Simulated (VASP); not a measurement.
Ga2SiS:

```
Ga Si S
1.0
     3.69553    0.00000    0.00000
     0.00000    4.33630    0.00000
     0.00000    0.00000    4.96201
Ga Si S
2 1 1
Direct
  0.00000 0.71862 0.00000
  0.00000 0.28138 0.00000
  0.50000 0.50000 0.50000
  0.00000 0.50000 0.50000
```

The cell was generated, and may not be a known phase.

| Property | Result |
| --- | --- |
| Program | VASP 6.6.1 |
| Task | relaxation of cell and atoms |
| Functional | PBE |
| Potentials or basis | VASP PAW PBE potentials, release 64 (Ga_d, Si, S) |
| Cutoff | 500 eV |
| k mesh | 4 × 3 × 3 |
| Occupations | gaussian, width 0.15 eV |
| Spin | no spin polarisation |

At the start: pressure 39.2 GPa; volume 19.88 Å³/atom.

**Question.** Where does the relaxation end?

**Answer.** Over 13 steps the energy falls by 1325.0 meV/atom and the volume is 31.71 Å³/atom (+59.5 %); space group Pmmm (No. 47, to 0.1 Å) before and after.

The path:
```tsv
step	energy change (eV)	largest force (eV/Å)	pressure (GPa)	volume (Å³)
1	0.0000	11.1674	39.24	79.52
2	1.7512	21.7374	8.62	146.16
3	-3.8682	6.4403	8.30	102.54
4	-3.9085	6.1384	8.97	101.25
5	-4.9243	0.1840	-2.21	134.46
6	-5.0744	1.1735	-0.85	121.60
7	-5.2316	0.5809	0.88	118.22
8	-5.2362	0.4679	1.29	117.56
9	-5.2732	0.1448	0.77	120.49
10	-5.2865	0.2340	0.29	124.05
11	-5.2983	0.1441	0.00	126.78
12	-5.2987	0.1275	-0.06	127.34
13	-5.2999	0.0395	0.00	126.85
```

Final structure:
```cif
data_structure
_symmetry_space_group_name_H-M 'P 1'
_symmetry_Int_Tables_number 1
_cell_length_a 4.4500
_cell_length_b 5.3394
_cell_length_c 5.3386
_cell_angle_alpha 90.000
_cell_angle_beta 90.000
_cell_angle_gamma 90.000
_cell_volume 126.85
loop_
_atom_site_label
_atom_site_type_symbol
_atom_site_fract_x
_atom_site_fract_y
_atom_site_fract_z
_atom_site_occupancy
Ga1 Ga 0.00000 0.73846 0.00000 1
Ga2 Ga 0.00000 0.26154 0.00000 1
Si1 Si 0.50000 0.50000 0.50000 1
S1 S 0.00000 0.50000 0.50000 1
```

Caveat: the k points lie up to 0.39 Å⁻¹ apart in the final cell, too coarse for converged energies and pressures of a metal; the volume moved by over 15 % at a fixed basis, so the end points are rough; the relaxation stopped at a loose force limit of 0.08 eV/Å, so its end isn't a converged minimum.

Cost: the PBE cell relaxation behind this (4 atoms in its input) took 6.3 min (wall time) on one MPI rank of Intel Xeon 8259CL. Command: `mpirun -np 1 vasp_std > vasp.out`. The host was shared with other jobs, which can slow a run.
